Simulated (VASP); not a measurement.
Write the native input for VASP 6.6.1 that does the following.

| Quantity | Value |
| --- | --- |
| Task | single point |
| Functional | PBE |
| Potentials or basis | VASP PAW PBE potentials, release 64 (Y_sv, Re) |
| Cutoff | 520 eV |
| k mesh | 8 × 8 × 8 |
| Occupations | gaussian, width 0.05 eV |
| Spin | no spin polarisation |
| Dipole correction | no |
| Further INCAR settings | ALGO = Fast; EDIFF = 1e-06; NBANDS = 24 |

The structure of YRe3 lies in POSCAR:

```
YRe3
1.0
    4.1143635288      0.0000000000      0.0000000000
    0.0000000000      4.1143635288      0.0205718176
    0.0000000000      0.0205718176      4.1143635288
Y Re
1 3
Direct
    0.0000000000      0.0000000000      0.0000000000
    0.0000000000      0.5000000000      0.5000000000
    0.5000000000      0.5000000000      0.0000000000
    0.5000000000      0.0000000000      0.5000000000
```

The input as run:

INCAR

```
  PREC = Accurate
  ENCUT = 520
  EDIFF = 1E-6
  ISMEAR = 0
  SIGMA = 0.05
  LREAL = False
  LASPH = True
  NELM = 100
  ALGO = Fast
  ISIF = 2
  LWAVE = False
  LCHARG = False
  GGA = PE
  NBANDS = 24
```

KPOINTS

```
Automatic mesh
0
Gamma
  8 8 8
```

Potentials or basis: VASP PAW PBE potentials, release 64 (Y_sv, Re).

Run with:

```console
$ cat potpaw_PBE.64/Y_sv/POTCAR potpaw_PBE.64/Re/POTCAR > POTCAR
$ mpirun -np 1 vasp_std > vasp.out
```

It gave:

```json
{"Pressure": "-0.4 GPa", "Band gap on the k mesh": "zero (bands 16 and 17 overlap by 2.06 eV)"}
```

Caveat: spin-orbit coupling is left out, which moves the levels of the heavy elements.

Wall time 2.3 min on 1 thread of Intel(R) Xeon(R) 6975P-C (Granite Rapids), on a shared host, peak memory 0.32 GiB.
